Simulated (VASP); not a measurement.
Set up this calculation in VASP 6.6.1, as the native input.

```yaml
Task: single point
Functional: PBE
Potentials_or_basis: VASP PAW PBE potentials, release 64 (W_sv, O)
Cutoff: 520 eV
k_mesh: 8 × 8 × 8
Occupations: gaussian, width 0.15 eV
Spin: no spin polarisation
Dipole_correction: no
Further_INCAR_settings: ALGO = Normal; EDIFF = 1e-06; NBANDS = 58
```

The structure of W3O lies in POSCAR:

```
W3O
1.0
    5.2752631002      0.0000000000      0.0000000000
    0.0000000000      5.2752631002      0.0000000000
    0.0000000000      0.0000000000      4.8845028706
W O
6 2
Direct
    0.5000000000      0.7500000000      0.0000000000
    0.0000000000      0.5000000000      0.7500000000
    0.2500000000      0.0000000000      0.5000000000
    0.5000000000      0.2500000000      0.0000000000
    0.0000000000      0.5000000000      0.2500000000
    0.7500000000      0.0000000000      0.5000000000
    0.5000000000      0.5000000000      0.5000000000
    0.0000000000      0.0000000000      0.0000000000
```

This cell differs from its parent crystal: strain +0.080 along x and y, +0.000 along z.

These files were run (other wordings do the same):

INCAR

```
PREC = Accurate
ENCUT = 520
EDIFF = 1E-6
ISMEAR = 0
SIGMA = 0.15
LREAL = F
LASPH = T
NELM = 100
ALGO = Normal
ISIF = 2
LWAVE = F
LCHARG = T
GGA = PE
LELF = T
LVHAR = T
NBANDS = 58
```

KPOINTS

```
Automatic mesh
0
Gamma
  8 8 8
```

Potentials or basis: VASP PAW PBE potentials, release 64 (W_sv, O).

The run is started by

```console
$ cat potpaw_PBE.64/W_sv/POTCAR potpaw_PBE.64/O/POTCAR > POTCAR
$ mpirun -np 1 vasp_std > vasp.out
```

Results of the run:

```json
{
  "Pressure": "-26.2 GPa",
  "Largest force": "0.600 eV/Å",
  "Band gap on the k mesh": "zero (bands 48 and 49 overlap by 0.60 eV)"
}
```

Caveat: the cell differs from its parent crystal (strain +0.080 along x and y, +0.000 along z); the stress differs along the axes, from -28 to -23 GPa; spin-orbit coupling is left out, which moves the levels of the heavy elements.

It took 6 min on 1 thread of Intel(R) Xeon(R) Platinum 8488C (Sapphire Rapids), on a shared host, peak memory 0.51 GiB.
